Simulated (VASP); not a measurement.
# NaScSe2 (P1) in VASP: single point with PBEsol

Aim: the single point of NaScSe2 with PBEsol.

All numbers are computed with VASP 6.6.1; they aren't measurements. Logs are shortened: lines on timing, memory, paths and dates and some standing lists are left out, and cuts for length are marked.

### Step 1. The cell of the first run

The typed cell holds 16 atoms: a = 8.059 Å, b = 8.059 Å, c = 5.461 Å, α = 90.00°, β = 90.00°, γ = 90.00°.

### Step 2. Single point, PBEsol

INCAR reads:

```
SYSTEM = NaScSe2
PREC     = Accurate       ! precision mode
ENCUT    = 520            ! plane-wave cutoff, eV
EDIFF    = 1E-6           ! SCF threshold, eV
ISMEAR   = -1             ! smearing method
SIGMA    = 0.19           ! smearing width, eV
LREAL    = Auto         
LASPH    = .TRUE.         ! aspherical terms in the spheres
NELM     = 80             ! most SCF steps
ALGO     = Normal         ! electronic algorithm
ISIF     = 2              ! what is computed and relaxed
LWAVE    = .FALSE.        ! write WAVECAR
LCHARG   = .FALSE.        ! write CHGCAR
GGA      = PS             ! functional
NBANDS   = 74             ! bands
```

KPOINTS reads:

```
regular mesh
0
G
  2 2 2
  0 0 0
```

POSCAR reads:

```
NaScSe2
1.0
    8.0589520000      0.0000000000      0.0000000000
    0.0000000000      8.0589520000      0.0000000000
    0.0000000000      0.0000000000      5.4612740000
Na Se Sc
4 8 4
Direct
   -0.0179282616     -0.0022864015      0.0286449645
    0.0177340677      0.4650952134     -0.0376970648
    0.5418970109     -0.0106554798     -0.0030617398
    0.4957637172      0.5355571047     -0.0144092752
   -0.0046055616      0.0447775343      0.5809411870
    0.2613921761      0.1860893327      0.0299096877
   -0.0084654928      0.4502765372      0.4895659877
    0.2601715459      0.7570711427     -0.0259763564
    0.4662766325     -0.0274436428      0.4738656218
    0.7289937947      0.2568284313     -0.0170238666
    0.4976862997      0.4944467966      0.4889631980
    0.7795792803      0.7663527466      0.0314725099
    0.2239638603      0.2734666989      0.4431017378
    0.2722156677      0.7380264828      0.4856368679
    0.7392766454      0.2482326486      0.4743909571
    0.7260250464      0.7267416408      0.4527762203
```

Potentials or basis: VASP PAW PBE potentials, release 64 (Na_pv, Se, Sc_sv).

Launch:

```sh
$ cat potpaw_PBE.64/Na_pv/POTCAR potpaw_PBE.64/Se/POTCAR potpaw_PBE.64/Sc_sv/POTCAR > POTCAR
$ mpirun -np 1 vasp_std > vasp.out
```

OUTCAR:

```text
SYSTEM = NaScSe2
   PREC = Accurate
   ENCUT = 520
   EDIFF = 1E-6
   ISMEAR = -1
   LREAL = Auto
   LASPH = .TRUE.
   NELM = 80
   ISIF = 2
   GGA = PS

 ion  position               nearest neighbor table
   1  0.982  0.998  0.029-   5 2.48  12 2.48   6 2.72
   2  0.018  0.465  0.962-   7 2.59
   3  0.542  0.989  0.997-  10 2.63  12 2.63   9 2.68   6 2.77
   4  0.496  0.536  0.986-   8 2.61  11 2.73  11 2.77
   5  0.995  0.045  0.581-   1 2.48  15 2.70  13 2.71
   6  0.261  0.186  0.030-  13 2.38   1 2.72   3 2.77
   7  0.992  0.450  0.490-  13 2.37   2 2.59  15 2.61  16 3.10
   8  0.260  0.757  0.974-   4 2.61  14 2.67  14 2.80
   9  0.466  0.973  0.474-  14 2.45   3 2.68  16 2.88
  10  0.729  0.257  0.983-   3 2.63  15 2.69  15 2.78
  11  0.498  0.494  0.489-  16 2.63  14 2.67   4 2.73   4 2.77  15 2.78  13 2.85
  12  0.780  0.766  0.031-  16 2.36   1 2.48   3 2.63
  13  0.224  0.273  0.443-   7 2.37   6 2.38   5 2.71  11 2.85
  14  0.272  0.738  0.486-   9 2.45   8 2.67  11 2.67   8 2.80
  15  0.739  0.248  0.474-   7 2.61  10 2.69   5 2.70  10 2.78  11 2.78
  16  0.726  0.727  0.453-  12 2.36  11 2.63   9 2.88   7 3.10

  LATTYP: Found a simple tetragonal cell.
 ALAT       =     8.0589520000
 C/A-ratio  =     0.6776655327

  Lattice vectors:

 A1 = (   8.0589520000,   0.0000000000,   0.0000000000)
 A2 = (   0.0000000000,   8.0589520000,   0.0000000000)
 A3 = (   0.0000000000,   0.0000000000,   5.4612740000)

Analysis of symmetry for initial positions (statically):
=====================================================================
 Subroutine PRICEL returns:
 Original cell was already a primitive cell.

 Routine SETGRP: Setting up the symmetry group for a
 simple tetragonal supercell.

 Subroutine GETGRP returns: Found  1 space group operations
 (whereof  1 operations were pure point group operations)
 out of a pool of 16 trial point group operations.

The static configuration has the point symmetry C_1 .

Analysis of symmetry for dynamics (positions and initial velocities):
=====================================================================
 Subroutine PRICEL returns:
 Original cell was already a primitive cell.

 Routine SETGRP: Setting up the symmetry group for a
 simple tetragonal supercell.

 Subroutine GETGRP returns: Found  1 space group operations
 (whereof  1 operations were pure point group operations)
 out of a pool of 16 trial point group operations.

The dynamic configuration has the point symmetry C_1 .

 Subroutine INISYM returns: Found  1 space group operations
 (whereof  1 operations are pure point group operations),
 and found     1 'primitive' translations

----------------------------------------------------------------------------------------

                                     Primitive cell

  volume of cell :     354.6918

  direct lattice vectors                    reciprocal lattice vectors
     8.058952000  0.000000000  0.000000000     0.124085613  0.000000000  0.000000000
     0.000000000  8.058952000  0.000000000     0.000000000  0.124085613  0.000000000
     0.000000000  0.000000000  5.461274000     0.000000000  0.000000000  0.183107458

  length of vectors
     8.058952000  8.058952000  5.461274000     0.124085613  0.124085613  0.183107458

  position of ions in fractional coordinates (direct lattice)
     0.982071738  0.997713598  0.028644965
     0.017734068  0.465095213  0.962302935
     0.541897011  0.989344520  0.996938260
     0.495763717  0.535557105  0.985590725
     0.995394438  0.044777534  0.580941187
     0.261392176  0.186089333  0.029909688
[... 8 lines left out ...]
     0.739276645  0.248232649  0.474390957
     0.726025046  0.726741641  0.452776220

  ion indices of the primitive-cell ions
   primitive index   ion index
                 1           1
                 2           2
                 3           3
                 4           4
                 5           5
                 6           6
[... 8 lines left out ...]
                15          15
                16          16

----------------------------------------------------------------------------------------

 KPOINTS: regular mesh

Automatic generation of k-mesh.
 Grid dimensions read from file:
 generate k-points for:    2    2    2

 Generating k-lattice:

  Cartesian coordinates                     Fractional coordinates (reciprocal lattice)
     0.062042807  0.000000000  0.000000000     0.500000000  0.000000000  0.000000000
     0.000000000  0.062042807  0.000000000     0.000000000  0.500000000  0.000000000
     0.000000000  0.000000000  0.091553729     0.000000000  0.000000000  0.500000000

  Length of vectors
     0.062042807  0.062042807  0.091553729

  Shift w.r.t. Gamma in fractional coordinates (k-lattice)
     0.000000000  0.000000000  0.000000000

 Subroutine IBZKPT returns following result:
 ===========================================

 Found      8 irreducible k-points:

 Following reciprocal coordinates:
            Coordinates               Weight
  0.000000  0.000000  0.000000      1.000000
  0.500000  0.000000  0.000000      1.000000
  0.000000  0.500000  0.000000      1.000000
  0.500000  0.500000  0.000000      1.000000
  0.000000  0.000000  0.500000      1.000000
  0.500000  0.000000  0.500000      1.000000
  0.000000  0.500000  0.500000      1.000000
  0.500000  0.500000  0.500000      1.000000
   k-points           NKPTS =      8   k-points in BZ     NKDIM =      8   number of bands    NBANDS=     74
   number of dos      NEDOS =    301   number of ions     NIONS =     16
   total plane-waves  NPLWV = 151200
   dimension x,y,z NGX =    60 NGY =   60 NGZ =   42
   dimension x,y,z NGXF=   120 NGYF=  120 NGZF=   84
   ions per type =               4   8   4
   NGX,Y,Z   is equivalent  to a cutoff of  12.38, 12.38, 12.79 a.u.
   NGXF,Y,Z  is equivalent  to a cutoff of  24.75, 24.75, 25.57 a.u.
 SYSTEM =  NaScSe2
   PREC   = accura    normal or accurate (medium, high low for compatibility)
   ISTART =      0    job   : 0-new  1-cont  2-samecut
   ICHARG =      2    charge: 1-file 2-atom 10-const
   ISPIN  =      1    spin polarized calculation?
   LNONCOLLINEAR =      F non collinear calculations
   LSORBIT =      F    spin-orbit coupling
   LASPH  =      T    aspherical Exc in radial PAW
   ENCUT  =  520.0 eV  38.22 Ry    6.18 a.u.  14.98 14.98 10.15*2*pi/ulx,y,z
   NELM   =     80;   NELMIN=  2; NELMDL= -5     # of ELM steps
   EDIFF  = 0.1E-05   stopping-criterion for ELM
   LREAL  =      T    real-space projection
   EDIFFG = 0.1E-04   stopping-criterion for IOM
   NSW    =      0    number of steps for IOM
   IBRION =     -1    ionic relax: 0-MD 1-quasi-New 2-CG
   NFREE  =      0    steps in history (QN), initial steepest desc. (CG)
   ISIF   =      2    stress and relaxation
   ISYM   =      2    0-nonsym 1-usesym 2-fastsym
   POTIM  = 0.5000    time-step for ionic-motion
   TEBEG  =    0.0;   TEEND  =   0.0 temperature during run
   PSTRESS=    0.0 pullay stress
   NELECT =     120.0000    total number of electrons
   NUPDOWN=      -1.0000    fix difference up-down
   EMIN   =  10.00;   EMAX   =-10.00  energy-range for DOS
   EFERMI =   0.00;   METHOD = LEGACY
   ISMEAR =    -1;   SIGMA  =   0.19  broadening in eV -4-tet -1-fermi 0-gaus
   EFERMI_NEDOS =   21; number of points for ismear=-14 and -15
   IALGO  =     38    algorithm
   IMIX   =      4    mixing-type and parameters
     AMIX     =   0.40;   BMIX     =  1.00
     AMIX_MAG =   1.60;   BMIX_MAG =  1.00
  volume/ion in A,a.u.               =      22.17       149.60
  Fermi-wavevector in a.u.,A,eV,Ry     =   1.140735  2.155677 17.704949  1.301277
  Thomas-Fermi vector in A             =   2.277437
   LORBIT       =      0    0 simple, 1 ext, 2 COOP (PROOUT), +10 PAW based schemes
   GGA     = PS    functional components
   LHFCALC =     F    Hartree Fock is set to
   AEXX    =    0.0000 exact exchange contribution
   IVDW    =     0    specifies the selected vdW correction
   LEPSILON=     F    determine dielectric tensor
   LRPA    =     F    only Hartree local field effects (RPA)
 non-spin polarized calculation
  energy-cutoff  :      520.00
  volume of cell :      354.69
 maximum number of plane-waves:      9604
 NGX is ok and might be reduce to    60
   NGX = 29   NGY = 29   NGZ = 21

 number of electron     119.9999989 magnetization

 Free energy of the ion-electron system (eV)
  ---------------------------------------------------
  ext. energy  EPLUGINS =         0.00000000
  ---------------------------------------------------
  free energy    TOTEN  =       -81.82910681 eV

  energy without entropy =      -81.50311475  energy(sigma->0) =      -81.66611078

 E-fermi :   3.2024     XC(G=0):  -9.5453

 val. band max:        2.8485058102   @ k =   0.5000   0.0000   0.5000
 cond. band min:       3.2678115076   @ k =   0.0000   0.0000   0.5000
 fundamental gap:      0.4193056974
 Fermi energy:         3.2024348980

 k-point     1 :       0.0000    0.0000    0.0000
  band No.  band energies     occupation
      1     -46.9521      2.00000
      2     -46.9452      2.00000
      3     -46.9036      2.00000
      4     -46.1683      2.00000
      5     -25.7267      2.00000
      6     -25.7075      2.00000
[... 64 lines left out ...]
     71       5.1439      0.00007
     72       5.2749      0.00004

 k-point     2 :       0.5000    0.0000    0.0000
  band No.  band energies     occupation
      1     -46.9521      2.00000
      2     -46.9452      2.00000
      3     -46.9036      2.00000
      4     -46.1683      2.00000
      5     -25.7265      2.00000
      6     -25.7055      2.00000
[... 64 lines left out ...]
     71       5.1728      0.00006
     72       5.2773      0.00004

 k-point     3 :       0.0000    0.5000    0.0000
  band No.  band energies     occupation
      1     -46.9520      2.00000
      2     -46.9453      2.00000
      3     -46.9036      2.00000
      4     -46.1683      2.00000
      5     -25.7237      2.00000
      6     -25.7081      2.00000
[... 364 lines left out ...]
     71       5.4120      0.00002
     72       5.4501      0.00001

 k-point     8 :       0.5000    0.5000    0.5000
  band No.  band energies     occupation
      1     -46.9520      2.00000
      2     -46.9453      2.00000
      3     -46.9036      2.00000
      4     -46.1683      2.00000
      5     -25.7234      2.00000
      6     -25.7063      2.00000
[... 64 lines left out ...]
     71       5.3197      0.00003
     72       5.3712      0.00002
 [bands above 72 left out]

------------------------ aborting loop because EDIFF is reached ----------------------------------------

  FORCE on cell =-STRESS in cart. coord.  units (eV):
  Direction    XX          YY          ZZ          XY          YZ          ZX
  --------------------------------------------------------------------------------------
  -------------------------------------------------------------------------------------
  Total        5.2864660      5.8794431      7.6479551      0.1018288     -0.2261796     -1.7667295
  in kB       23.8794831     26.5580184     34.5465599      0.4599705     -1.0216752     -7.9804896
  external PRESSURE =      28.3280205 kB  Pullay stress =       0.0000000 kB

 VOLUME and BASIS-vectors are now :
 -----------------------------------------------------------------------------
  energy-cutoff  :      520.00
  volume of cell :      354.69
      direct lattice vectors                 reciprocal lattice vectors
     8.058952000  0.000000000  0.000000000     0.124085613  0.000000000  0.000000000
     0.000000000  8.058952000  0.000000000     0.000000000  0.124085613  0.000000000
     0.000000000  0.000000000  5.461274000     0.000000000  0.000000000  0.183107458

 POSITION                                       TOTAL-FORCE (eV/Angst)
 -----------------------------------------------------------------------------------
      7.91447      8.04053      0.15644         0.629350      0.499102      1.231631
      0.14292      3.74818      5.25540         0.070599      0.250993      0.714529
      4.36712      7.97308      5.44455        -0.648185     -0.092094     -0.547931
      3.99534      4.31603      5.38258         0.395450     -0.710955      0.062619
      8.02184      0.36086      3.17268        -0.349055     -0.797062     -2.029577
      2.10655      1.49968      0.16334         0.197127      1.119958     -1.338004
[... 8 lines left out ...]
      5.95779      2.00049      2.59078         0.253918     -0.809527      0.018175
      5.85100      5.85678      2.47273         0.176308      0.484873      1.417669
 -----------------------------------------------------------------------------------
    total drift:                               -0.017773      0.014027      0.018793

  FREE ENERGIE OF THE ION-ELECTRON SYSTEM (eV)
  ---------------------------------------------------
  free  energy   TOTEN  =       -81.8291068138 eV

  energy  without entropy=      -81.5031147461  energy(sigma->0) =      -81.66611078
```

Wall time 4.7 min (1 thread of Intel Xeon Platinum 8259CL at 2.50GHz (Skylake/Cascade Lake), shared host); peak memory 0.44 GiB.

Results:

| Quantity | Value |
| --- | --- |
| Free energy | -81.8291 eV |
| Pressure | 2.8 GPa |
| Largest force | 3.233 eV/Å |
| Band gap on the k mesh | 0.42 eV (least direct gap 0.51 eV) |

Forces on the atoms (eV/Å):
```
Na   0.629  0.499  1.232
Na   0.071  0.251  0.715
Na  -0.648 -0.092 -0.548
Na   0.395 -0.711  0.063
Se  -0.349 -0.797 -2.030
Se   0.197  1.120 -1.338
Se  -1.462  2.834 -0.532
Se  -1.017 -0.163  0.200
Se   1.440  0.542  0.633
Se  -0.001  0.485  0.284
Se  -0.242 -0.120 -0.004
Se  -0.254 -1.533 -1.335
Sc   1.449 -1.920  1.151
Sc  -0.639 -0.071  0.074
Sc   0.254 -0.810  0.018
Sc   0.176  0.485  1.418
```

Caveat: the k points lie up to 0.58 Å⁻¹ apart; the atoms stand as in a frame of molecular dynamics; the PAW data sets were made with another functional, which shifts forces and pressure a little. A k mesh can miss the band edges.
